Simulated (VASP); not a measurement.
Crystal: Ni2N.

```xyz
6
Lattice="4.4393 0.0000 0.0000 0.0000 4.4393 0.0000 0.0000 0.0000 2.8594" Properties=species:S:1:pos:R:3 pbc="T T T"
Ni    1.3584    1.3584    0.0000
Ni    0.8612    3.5781    1.4297
Ni    3.0809    3.0809    0.0000
Ni    3.5781    0.8612    1.4297
N     0.0000    0.0000    0.0000
N     2.2197    2.2197    1.4297
```

| Property | Result |
| --- | --- |
| Program | VASP 6.6.1 |
| Task | relaxation of cell and atoms |
| Functional | PBE |
| Potentials or basis | VASP PAW PBE potentials, release 64 (Ni, N) |
| Cutoff | 600 eV |
| k mesh | 4 × 4 × 6 |
| Occupations | gaussian, width 0.1 eV |
| Spin | no spin polarisation |

At the start: pressure 13.6 GPa; volume 9.39 Å³/atom.

Task: Where does the relaxation end?

Result: Over 13 steps the energy falls by 27.7 meV/atom and the volume is 9.83 Å³/atom (+4.7 %); space group P4_2/mnm (No. 136, to 0.05 Å).

Step by step:
```csv
step,energy change (eV),largest force (eV/Å),pressure (GPa),volume (Å³)
1,0.0000,0.5612,13.63,56.35
2,-0.0032,0.0743,-11.57,63.12
3,-0.1451,0.1644,-0.60,59.57
4,-0.1452,0.1705,-0.35,59.51
5,-0.1497,0.1231,-0.07,59.36
6,-0.1530,0.0312,0.61,59.07
7,-0.1565,0.0045,-0.15,59.24
8,-0.1589,0.0530,-1.40,59.54
9,-0.1608,0.0581,-1.25,59.48
10,-0.1643,0.0762,-0.66,59.28
11,-0.1647,0.0848,-0.38,59.19
12,-0.1655,0.0664,-0.15,59.14
13,-0.1664,0.0152,0.48,58.99
```

Final structure:
```
Ni N
1.0
     4.54588    0.00000    0.00000
     0.00000    4.54588    0.00000
     0.00000    0.00000    2.85444
Ni N
4 2
Direct
  0.29597 0.29597 0.00000
  0.20403 0.79597 0.50000
  0.70403 0.70403 0.00000
  0.79597 0.20403 0.50000
  0.00000 0.00000 0.00000
  0.50000 0.50000 0.50000
```

Caveat: the k points lie up to 0.37 Å⁻¹ apart in the final cell; the run has no spin polarisation.

Run time: the PBE cell relaxation behind this (6 atoms in its input) needed 6.2 min (wall time) on one MPI rank of Intel Xeon Platinum 8488C (Sapphire Rapids). The command was `mpirun -np 1 vasp_std > vasp.out`. The host was shared, so the time is rough.
